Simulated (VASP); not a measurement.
# CuAu3 (Pm-3m) in VASP: a series of runs

The runs below take CuAu3 through single point, relaxation of cell and atoms, with PBEsol.

All numbers are computed with VASP 6.6.1; they aren't measurements. Logs are shortened: lines on timing, memory, paths and dates and some standing lists are left out, and cuts for length are marked.

## (1) The cell of the first run

The structure is cubic, space group Pm-3m (No. 221). Conventional cell: a = 3.974 Å, b = 3.974 Å, c = 3.974 Å, α = 90.00°, β = 90.00°, γ = 90.00°. Cu (site symmetry m-3m) has 12 Au at 2.81 Å within 3.7 Å. Au (site symmetry 4/mmm) has 4 Cu at 2.81 Å and 8 Au at 2.81 Å within 3.7 Å.

## (2) Single point, PBEsol

INCAR reads:

```
  PREC = Accurate
  ENCUT = 600
  EDIFF = 1E-6
  ISMEAR = -1
  SIGMA = 0.05
  LREAL = F
  LASPH = T
  NELM = 120
  ALGO = Normal
  ISIF = 2
  LWAVE = F
  LCHARG = F
  GGA = PS
  NBANDS = 30
  GGA_COMPAT = F
```

KPOINTS reads:

```
Automatic mesh
0
Gamma
  12 12 12
```

POSCAR reads:

```
CuAu3
1.0
    3.9738962241      0.0000000000      0.0000000000
    0.0000000000      3.9738962241      0.0000000000
    0.0000000000      0.0000000000      3.9738962241
Cu Au
1 3
Direct
    0.0000000000      0.0000000000      0.0000000000
    0.0000000000      0.5000000000      0.5000000000
    0.5000000000      0.0000000000      0.5000000000
    0.5000000000      0.5000000000      0.0000000000
```

Potentials or basis: VASP PAW PBE potentials, release 64 (Cu, Au).

The run is started by

```
> cat potpaw_PBE.64/Cu/POTCAR potpaw_PBE.64/Au/POTCAR > POTCAR
> mpirun -np 1 vasp_std > vasp.out
```

OUTCAR:

```text
PREC = Accurate
   ENCUT = 600
   EDIFF = 1E-6
   ISMEAR = -1
   LREAL = F
   LASPH = T
   NELM = 120
   ISIF = 2
   GGA = PS

 ion  position               nearest neighbor table
   1  0.000  0.000  0.000-   2 2.81   3 2.81   4 2.81   2 2.81   3 2.81   2 2.81   4 2.81   2 2.81
                             3 2.81   4 2.81   3 2.81   4 2.81
   2  0.000  0.500  0.500-   1 2.81   3 2.81   4 2.81   1 2.81   4 2.81   1 2.81   3 2.81   1 2.81
                             3 2.81   4 2.81   4 2.81   3 2.81
   3  0.500  0.000  0.500-   1 2.81   2 2.81   4 2.81   1 2.81   4 2.81   2 2.81   4 2.81   4 2.81
                             1 2.81   2 2.81   1 2.81   2 2.81
   4  0.500  0.500  0.000-   1 2.81   2 2.81   3 2.81   2 2.81   3 2.81   1 2.81   3 2.81   3 2.81
                             1 2.81   2 2.81   2 2.81   1 2.81

  LATTYP: Found a simple cubic cell.
 ALAT       =     3.9738962241

  Lattice vectors:

 A1 = (   3.9738962241,   0.0000000000,   0.0000000000)
 A2 = (   0.0000000000,   3.9738962241,   0.0000000000)
 A3 = (   0.0000000000,   0.0000000000,   3.9738962241)

Analysis of symmetry for initial positions (statically):
=====================================================================
 Subroutine PRICEL returns:
 Original cell was already a primitive cell.

 Routine SETGRP: Setting up the symmetry group for a
 simple cubic supercell.

 Subroutine GETGRP returns: Found 48 space group operations
 (whereof 48 operations were pure point group operations)
 out of a pool of 48 trial point group operations.

The static configuration has the point symmetry O_h .

Analysis of symmetry for dynamics (positions and initial velocities):
=====================================================================
 Subroutine PRICEL returns:
 Original cell was already a primitive cell.

 Routine SETGRP: Setting up the symmetry group for a
 simple cubic supercell.

 Subroutine GETGRP returns: Found 48 space group operations
 (whereof 48 operations were pure point group operations)
 out of a pool of 48 trial point group operations.

The dynamic configuration has the point symmetry O_h .

 Subroutine INISYM returns: Found 48 space group operations
 (whereof 48 operations are pure point group operations),
 and found     1 'primitive' translations

----------------------------------------------------------------------------------------

                                     Primitive cell

  volume of cell :      62.7552

  direct lattice vectors                    reciprocal lattice vectors
     3.973896224  0.000000000  0.000000000     0.251642203  0.000000000  0.000000000
     0.000000000  3.973896224  0.000000000     0.000000000  0.251642203  0.000000000
     0.000000000  0.000000000  3.973896224     0.000000000  0.000000000  0.251642203

  length of vectors
     3.973896224  3.973896224  3.973896224     0.251642203  0.251642203  0.251642203

  position of ions in fractional coordinates (direct lattice)
     0.000000000  0.000000000  0.000000000
     0.000000000  0.500000000  0.500000000
     0.500000000  0.000000000  0.500000000
     0.500000000  0.500000000  0.000000000

  ion indices of the primitive-cell ions
   primitive index   ion index
                 1           1
                 2           2
                 3           3
                 4           4

----------------------------------------------------------------------------------------

 KPOINTS: Automatic mesh

Automatic generation of k-mesh.
 Grid dimensions read from file:
 generate k-points for:   12   12   12

 Generating k-lattice:

  Cartesian coordinates                     Fractional coordinates (reciprocal lattice)
     0.020970184  0.000000000  0.000000000     0.083333333  0.000000000  0.000000000
     0.000000000  0.020970184  0.000000000     0.000000000  0.083333333  0.000000000
     0.000000000  0.000000000  0.020970184     0.000000000  0.000000000  0.083333333

  Length of vectors
     0.020970184  0.020970184  0.020970184

  Shift w.r.t. Gamma in fractional coordinates (k-lattice)
     0.000000000  0.000000000  0.000000000

 Subroutine IBZKPT returns following result:
 ===========================================

 Found     84 irreducible k-points:

 Following reciprocal coordinates:
            Coordinates               Weight
  0.000000  0.000000  0.000000      1.000000
  0.083333  0.000000  0.000000      6.000000
  0.166667  0.000000  0.000000      6.000000
  0.250000  0.000000  0.000000      6.000000
  0.333333  0.000000  0.000000      6.000000
  0.416667  0.000000  0.000000      6.000000
[... 16 lines left out ...]
  0.333333  0.333333  0.000000     12.000000
  0.416667  0.333333  0.000000     24.000000
 [... further k-points ...]
   k-points           NKPTS =     84   k-points in BZ     NKDIM =     84   number of bands    NBANDS=     30
   number of dos      NEDOS =    301   number of ions     NIONS =      4
   total plane-waves  NPLWV =  32768
   dimension x,y,z NGX =    32 NGY =   32 NGZ =   32
   dimension x,y,z NGXF=    64 NGYF=   64 NGZF=   64
   ions per type =               1   3
   NGX,Y,Z   is equivalent  to a cutoff of  13.39, 13.39, 13.39 a.u.
   NGXF,Y,Z  is equivalent  to a cutoff of  26.77, 26.77, 26.77 a.u.
 SYSTEM =  unknown system
   PREC   = accura    normal or accurate (medium, high low for compatibility)
   ISTART =      0    job   : 0-new  1-cont  2-samecut
   ICHARG =      2    charge: 1-file 2-atom 10-const
   ISPIN  =      1    spin polarized calculation?
   LNONCOLLINEAR =      F non collinear calculations
   LSORBIT =      F    spin-orbit coupling
   LASPH  =      T    aspherical Exc in radial PAW
   ENCUT  =  600.0 eV  44.10 Ry    6.64 a.u.   7.94  7.94  7.94*2*pi/ulx,y,z
   NELM   =    120;   NELMIN=  2; NELMDL= -5     # of ELM steps
   EDIFF  = 0.1E-05   stopping-criterion for ELM
   LREAL  =      F    real-space projection
   EDIFFG = 0.1E-04   stopping-criterion for IOM
   NSW    =      0    number of steps for IOM
   IBRION =     -1    ionic relax: 0-MD 1-quasi-New 2-CG
   NFREE  =      0    steps in history (QN), initial steepest desc. (CG)
   ISIF   =      2    stress and relaxation
   ISYM   =      2    0-nonsym 1-usesym 2-fastsym
   POTIM  = 0.5000    time-step for ionic-motion
   TEBEG  =    0.0;   TEEND  =   0.0 temperature during run
   PSTRESS=    0.0 pullay stress
   NELECT =      44.0000    total number of electrons
   NUPDOWN=      -1.0000    fix difference up-down
   EMIN   =  10.00;   EMAX   =-10.00  energy-range for DOS
   EFERMI =   0.00;   METHOD = LEGACY
   ISMEAR =    -1;   SIGMA  =   0.05  broadening in eV -4-tet -1-fermi 0-gaus
   EFERMI_NEDOS =   21; number of points for ismear=-14 and -15
   IALGO  =     38    algorithm
   IMIX   =      4    mixing-type and parameters
     AMIX     =   0.40;   BMIX     =  1.00
     AMIX_MAG =   1.60;   BMIX_MAG =  1.00
  volume/ion in A,a.u.               =      15.69       105.87
  Fermi-wavevector in a.u.,A,eV,Ry     =   1.454373  2.748367 28.779063  2.115201
  Thomas-Fermi vector in A             =   2.571531
   LORBIT       =      0    0 simple, 1 ext, 2 COOP (PROOUT), +10 PAW based schemes
   GGA     = PS    functional components
   LHFCALC =     F    Hartree Fock is set to
   AEXX    =    0.0000 exact exchange contribution
   IVDW    =     0    specifies the selected vdW correction
   LEPSILON=     F    determine dielectric tensor
   LRPA    =     F    only Hartree local field effects (RPA)
 non-spin polarized calculation
  energy-cutoff  :      600.00
  volume of cell :       62.76
 maximum number of plane-waves:      2176
 NGX is ok and might be reduce to    32

 number of electron      44.0000022 magnetization

 Free energy of the ion-electron system (eV)
  ---------------------------------------------------
  ext. energy  EPLUGINS =         0.00000000
  ---------------------------------------------------
  free energy    TOTEN  =       -16.19970182 eV

  energy without entropy =      -16.19040143  energy(sigma->0) =      -16.19505163

 E-fermi :   9.0969     XC(G=0): -12.8991

 val. band max:        9.0854986731   @ k =   0.4167   0.4167   0.0000
 cond. band min:       9.0989248457   @ k =   0.1667   0.0833   0.0833
 fundamental gap:      0.0134261726
 Fermi energy:         9.0969362200

 k-point     1 :       0.0000    0.0000    0.0000
  band No.  band energies     occupation
      1      -0.9380      2.00000
      2       1.5429      2.00000
      3       2.3787      2.00000
      4       2.3787      2.00000
      5       2.3787      2.00000
      6       2.4923      2.00000
[... 22 lines left out ...]
     29      18.8548      0.00000
     30      18.8548      0.00000

 k-point     2 :       0.0833    0.0000    0.0000
  band No.  band energies     occupation
      1      -0.8552      2.00000
      2       1.5932      2.00000
      3       2.4015      2.00000
      4       2.4222      2.00000
      5       2.4222      2.00000
      6       2.5060      2.00000
[... 22 lines left out ...]
     29      18.8746      0.00000
     30      18.8746      0.00000

 k-point     3 :       0.1667    0.0000    0.0000
  band No.  band energies     occupation
      1      -0.6108      2.00000
      2       1.7377      2.00000
      3       2.4670      2.00000
      4       2.5402      2.00000
      5       2.5517      2.00000
      6       2.5517      2.00000
[... 22 lines left out ...]
     29      18.7179      0.00000
     30      18.9301      0.00000

 k-point     4 :       0.2500    0.0000    0.0000
  band No.  band energies     occupation
      1      -0.2182      2.00000
      2       1.9536      2.00000
      3       2.5655      2.00000
      4       2.5738      2.00000
      5       2.7639      2.00000
      6       2.7639      2.00000
[... 616 lines left out ...]
     29      20.4525      0.00000
     30      20.6849      0.00000

 k-point    23 :       0.3333    0.3333    0.0000
  band No.  band energies     occupation
      1       1.3223      2.00000
      2       2.8370      2.00000
      3       3.0349      2.00000
      4       3.0656      2.00000
      5       3.1997      2.00000
      6       3.5951      2.00000
[... 22 lines left out ...]
     29      19.0741      0.00000
     30      19.4560      0.00000

 k-point    24 :       0.4167    0.3333    0.0000
  band No.  band energies     occupation
      1       1.7890      2.00000
      2       2.8037      2.00000
      3       3.0849      2.00000
      4       3.1801      2.00000
      5       3.3937      2.00000
      6       3.5922      2.00000
[... 22 lines left out ...]
     29      18.8789      0.00000
     30      20.1605      0.00000

 [... further k-points ...]

------------------------ aborting loop because EDIFF is reached ----------------------------------------

  FORCE on cell =-STRESS in cart. coord.  units (eV):
  Direction    XX          YY          ZZ          XY          YZ          ZX
  --------------------------------------------------------------------------------------
  -------------------------------------------------------------------------------------
  Total       -0.0222831     -0.0222831     -0.0222831      0.0000000     -0.0000000      0.0000000
  in kB       -0.5689006     -0.5689006     -0.5689006      0.0000000     -0.0000000      0.0000000
  external PRESSURE =      -0.5689006 kB  Pullay stress =       0.0000000 kB

 VOLUME and BASIS-vectors are now :
 -----------------------------------------------------------------------------
  energy-cutoff  :      600.00
  volume of cell :       62.76
      direct lattice vectors                 reciprocal lattice vectors
     3.973896224  0.000000000  0.000000000     0.251642203  0.000000000  0.000000000
     0.000000000  3.973896224  0.000000000     0.000000000  0.251642203  0.000000000
     0.000000000  0.000000000  3.973896224     0.000000000  0.000000000  0.251642203

 POSITION                                       TOTAL-FORCE (eV/Angst)
 -----------------------------------------------------------------------------------
      0.00000      0.00000      0.00000         0.000000      0.000000      0.000000
      0.00000      1.98695      1.98695         0.000000      0.000000      0.000000
      1.98695      0.00000      1.98695         0.000000      0.000000      0.000000
      1.98695      1.98695      0.00000         0.000000      0.000000      0.000000
 -----------------------------------------------------------------------------------
    total drift:                                0.000000     -0.000000     -0.000000

  FREE ENERGIE OF THE ION-ELECTRON SYSTEM (eV)
  ---------------------------------------------------
  free  energy   TOTEN  =       -16.1997018235 eV

  energy  without entropy=      -16.1904014268  energy(sigma->0) =      -16.19505163
```

It took 5.1 min on 1 thread of Oxide Virtual Turin-like, shared host; peak memory 0.27 GiB.

What came out:

| Quantity | Value |
| --- | --- |
| Free energy | -16.1997 eV |
| Pressure | -0.1 GPa |
| Band gap on the k mesh | zero (bands 22 and 23 overlap by 2.16 eV) |

Caveat: the PAW data sets were made with another functional, which shifts forces and pressure a little; spin-orbit coupling is left out, which moves the levels of the heavy elements.

## (3) Single point, PBEsol

This run uses another cell than the first one, of 26.43 Å³/atom.

INCAR reads:

```
SYSTEM = CuAu3
PREC = Accurate
ENCUT = 600
EDIFF = 1E-6
ISMEAR = -1
SIGMA = 0.05
LREAL = .False.
LASPH = .True.
NELM = 120
ALGO = Normal
ISIF = 2
LWAVE = .False.
LCHARG = .False.
GGA = PS
NBANDS = 30
GGA_COMPAT = .False.
```

KPOINTS reads:

```
Automatic mesh
0
Gamma
  11 11 11
  0 0 0
```

POSCAR reads:

```
CuAu3
1.0
    4.7284461193      0.0000000000      0.0000000000
    0.0000000000      4.7284461193      0.0000000000
    0.0000000000      0.0000000000      4.7284461193
Cu Au
1 3
Direct
    0.0000000000      0.0000000000      0.0000000000
    0.5000000000      0.0000000000      0.0000000000
    0.0000000000      0.0000000000      0.5000000000
    0.0000000000      0.5000000000      0.0000000000
```

Potentials or basis: VASP PAW PBE potentials, release 64 (Cu, Au).

The run is started by

```
> cat potpaw_PBE.64/Cu/POTCAR potpaw_PBE.64/Au/POTCAR > POTCAR
> mpirun -np 1 vasp_std > vasp.out
```

It took 5.6 min on 1 thread of Oxide Virtual Turin-like, shared host; peak memory 0.33 GiB.

It converged, with:

- Free energy: -11.9991 eV
- Pressure: 0.1 GPa
- Band gap on the k mesh: zero (bands 22 and 23 overlap by 2.19 eV)

Levels at points of the mesh, in eV from the Fermi level:
```
           k point  band 19  band 20  band 21  band 22  band 23  band 24  band 25  band 26
(0.00, 0.00, 0.00)    -1.16    -0.49    -0.49     1.66     1.66     1.66     3.54     3.54
```

Caveat: the PAW data sets were made with another functional, which shifts forces and pressure a little; spin-orbit coupling is left out, which moves the levels of the heavy elements.

## (4) Relaxation of cell and atoms, PBEsol

This run uses another cell than the first one, of 20.44 Å³/atom.

INCAR reads:

```
SYSTEM = CuAu3
PREC = Accurate
ENCUT = 600
EDIFF = 1E-7
ISMEAR = -1
SIGMA = 0.05
LREAL = .FALSE.
LASPH = .TRUE.
NELM = 120
ALGO = Normal
ISIF = 3
LWAVE = .FALSE.
LCHARG = .FALSE.
GGA = PS
IBRION = 2
NSW = 80
EDIFFG = -0.02
GGA_COMPAT = .FALSE.
NELMIN = 4
```

KPOINTS reads:

```
regular mesh
0
G
  11 11 11
  0 0 0
```

POSCAR reads:

```
CuAu3
1.0
    4.3400000000      0.0000000000      0.0000000000
    0.0000000000      4.3400000000      0.0000000000
    0.0000000000      0.0000000000      4.3400000000
Cu Au
1 3
Direct
    0.0000000000      0.0000000000      0.0000000000
    0.5000000000      0.0000000000      0.0000000000
    0.0000000000      0.0000000000      0.5000000000
    0.0000000000      0.5000000000      0.0000000000
```

The run is started by

```
> cat potpaw_PBE.64/Cu/POTCAR potpaw_PBE.64/Au/POTCAR > POTCAR
> mpirun -np 1 vasp_std > vasp.out
```

Wall time 19 min (1 thread of Oxide Virtual Turin-like, shared host); peak memory 0.27 GiB.

Results (log left out):

```
Free energy                           : -11.9905 eV
Relaxed volume                        : 26.40 Å³/atom
Relaxed cell                          : a = 4.727 Å, b = 4.727 Å, c = 4.727 Å, α = 90.00°, β = 90.00°, γ = 90.00°
Space group after relaxing (to 0.1 Å) : Pm-3m (No. 221)
Energy gained by relaxing             : 453.8 meV/atom
Ionic steps                           : 5
Pressure after relaxing               : 0.1 GPa
Band gap on the k mesh                : zero (bands 22 and 23 overlap by 2.19 eV)
```

The path:
```tsv
step	energy change (eV)	largest force (eV/Å)	pressure (GPa)	volume (Å³)
1	0.0000	0.0000	31.73	81.75
2	-0.6807	0.0000	-7.93	139.58
3	-1.8138	0.0000	-0.50	106.70
4	-1.8150	0.0000	-0.21	106.15
5	-1.8152	0.0000	0.10	105.62
```

Final structure:
```
Cu Au
1.0
     4.72689    0.00000    0.00000
     0.00000    4.72689    0.00000
     0.00000    0.00000    4.72689
Cu Au
1 3
Direct
  0.00000 0.00000 0.00000
  0.50000 0.00000 0.00000
  0.00000 0.00000 0.50000
  0.00000 0.50000 0.00000
```

Levels at points of the mesh, in eV from the Fermi level:
| k point | band 19 | band 20 | band 21 | band 22 | band 23 | band 24 | band 25 | band 26 |
| --- | --- | --- | --- | --- | --- | --- | --- | --- |
| (0.00, 0.00, 0.00) | -1.16 | -0.49 | -0.49 | 1.66 | 1.66 | 1.66 | 3.55 | 3.55 |

Caveat: the volume moved by over 15 % at a fixed basis, so the end points are rough; the PAW data sets were made with another functional, which shifts forces and pressure a little; spin-orbit coupling is left out, which moves the levels of the heavy elements.

## (5) Summary

```csv
task,cell,k mesh,gap on the mesh (eV),pressure (GPa)
single point,"a = 3.974 Å, 4 atoms, atomic positions A",12 × 12 × 12,none,-0.1
single point,"a = 4.728 Å, 4 atoms, atomic positions B",11 × 11 × 11,none,0.1
relaxation of cell and atoms,"relaxed from a = 4.340 Å, 4 atoms, atomic positions B",11 × 11 × 11,none,0.1
```

Alike in all rows: level PBEsol; potentials or basis VASP PAW PBE potentials, release 64 (Cu, Au); no spin polarisation; cutoff (eV) 600; smearing fermi-dirac 0.05 eV.

Caveats: the PAW data sets were made with another functional, which shifts forces and pressure a little; spin-orbit coupling is left out, which moves the levels of the heavy elements; the volume moved by over 15 % at a fixed basis, so the end points are rough (at least some runs).

Absolute energies hang on the potentials; compare differences alone.

The gap in the log of VASP goes by the Fermi energy; the results here count the filled bands.